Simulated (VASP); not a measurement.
# Al2O3 (Pbcn) in VASP: electric field gradients with PBE

Aim: the electric field gradients of Al2O3 with PBE.

Program: VASP 6.6.1. These are calculated values, not measurements. Logs are shortened: lines on timing, memory, paths and dates and some standing lists are left out, and cuts for length are marked.

## 1. The cell of the first run

Symmetry: Pbcn, No. 60, orthorhombic system. Conventional cell: a = 7.090 Å, b = 4.847 Å, c = 4.985 Å, α = 90.00°, β = 90.00°, γ = 90.00°. Within 2.5 Å of Al (site symmetry 1) lie 6 O at 1.87 to 2.03 Å. O (site symmetry 1) has 4 Al at 1.89 to 2.03 Å and 9 O at 2.52 to 2.78 Å within 2.8 Å. O (site symmetry 2) has 4 Al at 1.87 to 1.97 Å and 8 O at 2.52 to 2.65 Å within 2.7 Å.

## 2. Electric field gradients, PBE

The input, INCAR:

```
SYSTEM = Al2O3
ALGO = Normal ; EDIFF = 1E-8
ENCUT = 520 ; GGA = PE
ISIF = 2 ; ISMEAR = -1
LASPH = .TRUE. ; LCHARG = .FALSE.
LEFG = .TRUE. ; LREAL = Auto
LWAVE = .FALSE. ; NBANDS = 64
NELM = 100 ; PREC = Accurate
SIGMA = 0.02
```

The input, KPOINTS:

```
k-points
0
G
  3 5 5
  0 0 0
```

The input, POSCAR:

```
Al2O3
1.0
    7.0899410000      0.0000000000      0.0000000000
    0.0000000000      4.8469330000      0.0000000000
    0.0000000000      0.0000000000      4.9854040000
Al O
8 12
Direct
    0.3903950000      0.2521520000      0.0305140000
    0.6096050000      0.2521520000      0.4694860000
    0.1096050000      0.2478480000      0.5305140000
    0.8903950000      0.2478480000      0.9694860000
    0.6096050000      0.7478480000      0.9694860000
    0.3903950000      0.7478480000      0.5305140000
    0.8903950000      0.7521520000      0.4694860000
    0.1096050000      0.7521520000      0.0305140000
    0.6540020000      0.1070210000      0.1019760000
    0.3459980000      0.1070210000      0.3980240000
    0.8459980000      0.3929790000      0.6019760000
    0.1540020000      0.3929790000      0.8980240000
    0.3459980000      0.8929790000      0.8980240000
    0.6540020000      0.8929790000      0.6019760000
    0.1540020000      0.6070210000      0.3980240000
    0.8459980000      0.6070210000      0.1019760000
    0.0000000000      0.0494040000      0.2500000000
    0.5000000000      0.4505960000      0.7500000000
    0.0000000000      0.9505960000      0.7500000000
    0.5000000000      0.5494040000      0.2500000000
```

Potentials or basis: VASP PAW PBE potentials, release 64 (Al, O).

The run is started by

```bash
$ cat potpaw_PBE.64/Al/POTCAR potpaw_PBE.64/O/POTCAR > POTCAR
$ mpirun -np 1 vasp_std > vasp.out
```

OUTCAR:

```text
SYSTEM = Al2O3
   EDIFF = 1E-8
   ENCUT = 520
   GGA = PE
   ISIF = 2
   ISMEAR = -1
   LASPH = .TRUE.
   LREAL = Auto
   NELM = 100
   PREC = Accurate

 ion  position               nearest neighbor table
   1  0.390  0.252  0.031-  18 1.87  13 1.89  12 1.93  20 1.97  10 1.99   9 2.03   2 2.68   5 2.88
                             5 2.91   8 3.14   8 3.14   3 3.19   3 3.19   2 3.20
   2  0.610  0.252  0.469-  18 1.87  14 1.89  11 1.93  20 1.97   9 1.99  10 2.03   1 2.68   6 2.88
                             6 2.91   7 3.14   7 3.14   4 3.19   4 3.19   1 3.20
   3  0.110  0.248  0.531-  17 1.87  15 1.89  10 1.93  19 1.97  12 1.99  11 2.03   4 2.68   7 2.88
                             7 2.91   6 3.14   6 3.14   1 3.19   1 3.19   4 3.20
   4  0.890  0.248  0.969-  17 1.87  16 1.89   9 1.93  19 1.97  11 1.99  12 2.03   3 2.68   8 2.88
                             8 2.91   5 3.14   5 3.14   2 3.19   2 3.19   3 3.20
   5  0.610  0.748  0.969-  20 1.87   9 1.89  16 1.93  18 1.97  14 1.99  13 2.03   6 2.68   1 2.88
                             1 2.91   4 3.14   4 3.14   7 3.19   7 3.19   6 3.20
   6  0.390  0.748  0.531-  20 1.87  10 1.89  15 1.93  18 1.97  13 1.99  14 2.03   5 2.68   2 2.88
                             2 2.91   3 3.14   3 3.14   8 3.19   8 3.19   5 3.20
   7  0.890  0.752  0.469-  19 1.87  11 1.89  14 1.93  17 1.97  16 1.99  15 2.03   8 2.68   3 2.88
                             3 2.91   2 3.14   2 3.14   5 3.19   5 3.19   8 3.20
   8  0.110  0.752  0.031-  19 1.87  12 1.89  13 1.93  17 1.97  15 1.99  16 2.03   7 2.68   4 2.88
                             4 2.91   1 3.14   1 3.14   6 3.19   6 3.19   7 3.20
   9  0.654  0.107  0.102-   5 1.89   4 1.93   2 1.99   1 2.03
  10  0.346  0.107  0.398-   6 1.89   3 1.93   1 1.99   2 2.03
  11  0.846  0.393  0.602-   7 1.89   2 1.93   4 1.99   3 2.03
  12  0.154  0.393  0.898-   8 1.89   1 1.93   3 1.99   4 2.03
  13  0.346  0.893  0.898-   1 1.89   8 1.93   6 1.99   5 2.03
  14  0.654  0.893  0.602-   2 1.89   7 1.93   5 1.99   6 2.03
  15  0.154  0.607  0.398-   3 1.89   6 1.93   8 1.99   7 2.03
  16  0.846  0.607  0.102-   4 1.89   5 1.93   7 1.99   8 2.03
  17  0.000  0.049  0.250-   3 1.87   4 1.87   7 1.97   8 1.97
  18  0.500  0.451  0.750-   1 1.87   2 1.87   5 1.97   6 1.97
  19  0.000  0.951  0.750-   7 1.87   8 1.87   3 1.97   4 1.97
  20  0.500  0.549  0.250-   5 1.87   6 1.87   1 1.97   2 1.97

  LATTYP: Found a simple orthorhombic cell.
 ALAT       =     4.8469330000
 B/A-ratio  =     1.0285687877
 C/A-ratio  =     1.4627685177

  Lattice vectors:

 A1 = (   0.0000000000,   4.8469330000,   0.0000000000)
 A2 = (   0.0000000000,   0.0000000000,   4.9854040000)
 A3 = (   7.0899410000,   0.0000000000,   0.0000000000)

Analysis of symmetry for initial positions (statically):
=====================================================================
 Subroutine PRICEL returns:
 Original cell was already a primitive cell.

 Routine SETGRP: Setting up the symmetry group for a
 simple orthorhombic supercell.

 Subroutine GETGRP returns: Found  8 space group operations
 (whereof  2 operations were pure point group operations)
 out of a pool of  8 trial point group operations.

The static configuration has the point symmetry S_2 .
 The point group associated with its full space group is D_2h.

Analysis of symmetry for dynamics (positions and initial velocities):
=====================================================================
 Subroutine PRICEL returns:
 Original cell was already a primitive cell.

 Routine SETGRP: Setting up the symmetry group for a
 simple orthorhombic supercell.

 Subroutine GETGRP returns: Found  8 space group operations
 (whereof  2 operations were pure point group operations)
 out of a pool of  8 trial point group operations.

The dynamic configuration has the point symmetry S_2 .
 The point group associated with its full space group is D_2h.

 Subroutine INISYM returns: Found  8 space group operations
 (whereof  2 operations are pure point group operations),
 and found     1 'primitive' translations

----------------------------------------------------------------------------------------

                                     Primitive cell

  volume of cell :     171.3208

  direct lattice vectors                    reciprocal lattice vectors
     7.089941000  0.000000000  0.000000000     0.141044897  0.000000000  0.000000000
     0.000000000  4.846933000  0.000000000     0.000000000  0.206316035  0.000000000
     0.000000000  0.000000000  4.985404000     0.000000000  0.000000000  0.200585549

  length of vectors
     7.089941000  4.846933000  4.985404000     0.141044897  0.206316035  0.200585549

  position of ions in fractional coordinates (direct lattice)
     0.390395000  0.252152000  0.030514000
     0.609605000  0.252152000  0.469486000
     0.109605000  0.247848000  0.530514000
     0.890395000  0.247848000  0.969486000
[... 98 lines left out ...]
   ISPIN  =      1    spin polarized calculation?
   LNONCOLLINEAR =      F non collinear calculations
   LSORBIT =      F    spin-orbit coupling
   LASPH  =      T    aspherical Exc in radial PAW
   ENCUT  =  520.0 eV  38.22 Ry    6.18 a.u.  13.18  9.01  9.27*2*pi/ulx,y,z
   NELM   =    100;   NELMIN=  2; NELMDL= -5     # of ELM steps
   EDIFF  = 0.1E-07   stopping-criterion for ELM
   LREAL  =      T    real-space projection
   EDIFFG = 0.1E-06   stopping-criterion for IOM
   NSW    =      0    number of steps for IOM
   IBRION =     -1    ionic relax: 0-MD 1-quasi-New 2-CG
   NFREE  =      0    steps in history (QN), initial steepest desc. (CG)
   ISIF   =      2    stress and relaxation
   ISYM   =      2    0-nonsym 1-usesym 2-fastsym
   POTIM  = 0.5000    time-step for ionic-motion
   TEBEG  =    0.0;   TEEND  =   0.0 temperature during run
   PSTRESS=    0.0 pullay stress
   NELECT =      96.0000    total number of electrons
   NUPDOWN=      -1.0000    fix difference up-down
   EMIN   =  10.00;   EMAX   =-10.00  energy-range for DOS
   EFERMI =   0.00;   METHOD = LEGACY
   ISMEAR =    -1;   SIGMA  =   0.02  broadening in eV -4-tet -1-fermi 0-gaus
   EFERMI_NEDOS =   21; number of points for ismear=-14 and -15
   IALGO  =     38    algorithm
   IMIX   =      4    mixing-type and parameters
     AMIX     =   0.40;   BMIX     =  1.00
     AMIX_MAG =   1.60;   BMIX_MAG =  1.00
  volume/ion in A,a.u.               =       8.57        57.81
  Fermi-wavevector in a.u.,A,eV,Ry     =   1.349673  2.550512 24.784609  1.821617
  Thomas-Fermi vector in A             =   2.477241
   LORBIT       =      0    0 simple, 1 ext, 2 COOP (PROOUT), +10 PAW based schemes
   GGA     = PE    functional components
   LHFCALC =     F    Hartree Fock is set to
   AEXX    =    0.0000 exact exchange contribution
   IVDW    =     0    specifies the selected vdW correction
   LEPSILON=     F    determine dielectric tensor
   LRPA    =     F    only Hartree local field effects (RPA)
 non-spin polarized calculation
  energy-cutoff  :      520.00
  volume of cell :      171.32
 maximum number of plane-waves:      4635
 NGX is ok and might be reduce to    54

 number of electron      96.0000012 magnetization

 Free energy of the ion-electron system (eV)
  ---------------------------------------------------
  ext. energy  EPLUGINS =         0.00000000
  ---------------------------------------------------
  free energy    TOTEN  =      -147.76170739 eV

  energy without entropy =     -147.76170739  energy(sigma->0) =     -147.76170739

 E-fermi :   6.7882     XC(G=0): -11.7241

 val. band max:        6.3188175147   @ k =   0.0000   0.0000   0.0000
 cond. band min:      11.6327710991   @ k =   0.0000   0.0000   0.0000
 fundamental gap:      5.3139535845
 Fermi energy:         6.7881851470

 k-point     1 :       0.0000    0.0000    0.0000
  band No.  band energies     occupation
      1     -12.8751      2.00000
      2     -11.7744      2.00000
      3     -11.0466      2.00000
      4     -10.7962      2.00000
      5     -10.7353      2.00000
      6     -10.5340      2.00000
[... 1123 lines left out ...]
     59      16.5902      0.00000
     60      16.6372      0.00000
 [bands above 60 left out]

------------------------ aborting loop because EDIFF is reached ----------------------------------------

  FORCE on cell =-STRESS in cart. coord.  units (eV):
  Direction    XX          YY          ZZ          XY          YZ          ZX
  --------------------------------------------------------------------------------------
  -------------------------------------------------------------------------------------
  Total       -0.0215641     -0.0440847      0.0389890      0.0000000      0.0000000      0.0000000
  in kB       -0.2016655     -0.4122764      0.3646218      0.0000000      0.0000000      0.0000000
  external PRESSURE =      -0.0831067 kB  Pullay stress =       0.0000000 kB

 VOLUME and BASIS-vectors are now :
 -----------------------------------------------------------------------------
  energy-cutoff  :      520.00
  volume of cell :      171.32
      direct lattice vectors                 reciprocal lattice vectors
     7.089941000  0.000000000  0.000000000     0.141044897  0.000000000  0.000000000
     0.000000000  4.846933000  0.000000000     0.000000000  0.206316035  0.000000000
     0.000000000  0.000000000  4.985404000     0.000000000  0.000000000  0.200585549

 POSITION                                       TOTAL-FORCE (eV/Angst)
 -----------------------------------------------------------------------------------
      2.76788      1.22216      0.15212         0.000114     -0.000376      0.001786
      4.32206      1.22216      2.34058        -0.000114     -0.000376     -0.001786
      0.77709      1.20130      2.64483        -0.000114      0.000376      0.001786
      6.31285      1.20130      4.83328         0.000114      0.000376     -0.001786
      4.32206      3.62477      4.83328        -0.000114      0.000376     -0.001786
      2.76788      3.62477      2.64483         0.000114      0.000376      0.001786
[... 12 lines left out ...]
      0.00000      4.60748      3.73905         0.000000      0.003075      0.000000
      3.54497      2.66292      1.24635         0.000000     -0.003075      0.000000
 -----------------------------------------------------------------------------------
    total drift:                               -0.000000      0.000000     -0.000000

  FREE ENERGIE OF THE ION-ELECTRON SYSTEM (eV)
  ---------------------------------------------------
  free  energy   TOTEN  =      -147.7617073907 eV

  energy  without entropy=     -147.7617073907  energy(sigma->0) =     -147.76170739

 Electric field gradients (V/A^2)
---------------------------------------------------------------------
 ion       V_xx      V_yy      V_zz      V_xy      V_xz      V_yz
---------------------------------------------------------------------
   1       7.157    -6.177    -0.979    -7.744    -3.635     5.149
   2       7.157    -6.177    -0.979     7.744    -3.635    -5.149
   3       7.157    -6.177    -0.979    -7.744     3.635    -5.149
   4       7.157    -6.177    -0.979     7.744     3.635     5.149
   5       7.157    -6.177    -0.979    -7.744    -3.635     5.149
   6       7.157    -6.177    -0.979     7.744    -3.635    -5.149
[... 12 lines left out ...]
  19     -28.260    18.987     9.273     0.000    -3.258     0.000
  20     -28.260    18.987     9.273     0.000     3.258    -0.000
---------------------------------------------------------------------

 Electric field gradients after diagonalization (V/A^2)
 (convention: |V_zz| > |V_xx| > |V_yy|)
----------------------------------------------------------------------
 ion       V_xx      V_yy      V_zz     asymmetry (V_yy - V_xx)/ V_zz
----------------------------------------------------------------------
   1     -10.901    -2.015    12.916       0.688
   2     -10.901    -2.015    12.916       0.688
   3     -10.901    -2.015    12.916       0.688
   4     -10.901    -2.015    12.916       0.688
   5     -10.901    -2.015    12.916       0.688
   6     -10.901    -2.015    12.916       0.688
[... 12 lines left out ...]
  19      18.987     9.554   -28.540       0.331
  20      18.987     9.554   -28.540       0.331
----------------------------------------------------------------------

           NMR quadrupolar parameters

 Cq : quadrupolar parameter    Cq=e*Q*V_zz/h
 eta: asymmetry parameters     (V_yy - V_xx)/ V_zz
 Q  : nuclear electric quadrupole moment in mb (millibarn)
----------------------------------------------------------------------
 ion       Cq(MHz)       eta       Q (mb)
----------------------------------------------------------------------
   1       0.031       0.688       1.000
   2       0.031       0.688       1.000
   3       0.031       0.688       1.000
   4       0.031       0.688       1.000
   5       0.031       0.688       1.000
   6       0.031       0.688       1.000
[... 12 lines left out ...]
  19      -0.069       0.331       1.000
  20      -0.069       0.331       1.000
----------------------------------------------------------------------
```

Run time: 7.3 min. Hardware: 1 thread of Intel Xeon Platinum 8259CL at 2.50GHz (Skylake/Cascade Lake), shared host; peak memory 0.33 GiB.

What came out:

```yaml
Free_energy: -147.7617 eV
Pressure: 0.0 GPa
Largest_force: 0.003 eV/Å
Band_gap_on_the_k_mesh: 5.31 eV
Largest_electric_field_gradient_by_atom: Al +12.9; O -38.7, -28.5 (each value once) V/Å²
```

Forces on the atoms (eV/Å):
```
Al   0.000  0.000  0.002
Al   0.000  0.000 -0.002
Al   0.000  0.000  0.002
Al   0.000  0.000 -0.002
Al   0.000  0.000 -0.002
Al   0.000  0.000  0.002
Al   0.000  0.000 -0.002
Al   0.000  0.000  0.002
O   -0.002 -0.002  0.001
O    0.002 -0.002 -0.001
O    0.002  0.002  0.001
O   -0.002  0.002 -0.001
O    0.002  0.002 -0.001
O   -0.002  0.002  0.001
O   -0.002 -0.002 -0.001
O    0.002 -0.002  0.001
O    0.000 -0.003  0.000
O    0.000  0.003  0.000
O    0.000  0.003  0.000
O    0.000 -0.003  0.000
```

Electric field gradients, principal values (V/Å²):
| atom | least | middle | greatest (by size) |
| --- | --- | --- | --- |
| 1 Al | -2.015 | -10.901 | 12.916 |
| 2 Al | -2.015 | -10.901 | 12.916 |
| 3 Al | -2.015 | -10.901 | 12.916 |
| 4 Al | -2.015 | -10.901 | 12.916 |
| 5 Al | -2.015 | -10.901 | 12.916 |
| 6 Al | -2.015 | -10.901 | 12.916 |
| 7 Al | -2.015 | -10.901 | 12.916 |
| 8 Al | -2.015 | -10.901 | 12.916 |
| 9 O | 14.889 | 23.818 | -38.707 |
| 10 O | 14.889 | 23.818 | -38.707 |
| 11 O | 14.889 | 23.818 | -38.707 |
| 12 O | 14.889 | 23.818 | -38.707 |
| 13 O | 14.889 | 23.818 | -38.707 |
| 14 O | 14.889 | 23.818 | -38.707 |
| 15 O | 14.889 | 23.818 | -38.707 |
| 16 O | 14.889 | 23.818 | -38.707 |
| 17 O | 9.554 | 18.987 | -28.540 |
| 18 O | 9.554 | 18.987 | -28.540 |
| 19 O | 9.554 | 18.987 | -28.540 |
| 20 O | 9.554 | 18.987 | -28.540 |

Caveat: without QUAD_EFG the Cq values of the log hold for a quadrupole moment of 1 mb, not for the nuclei.
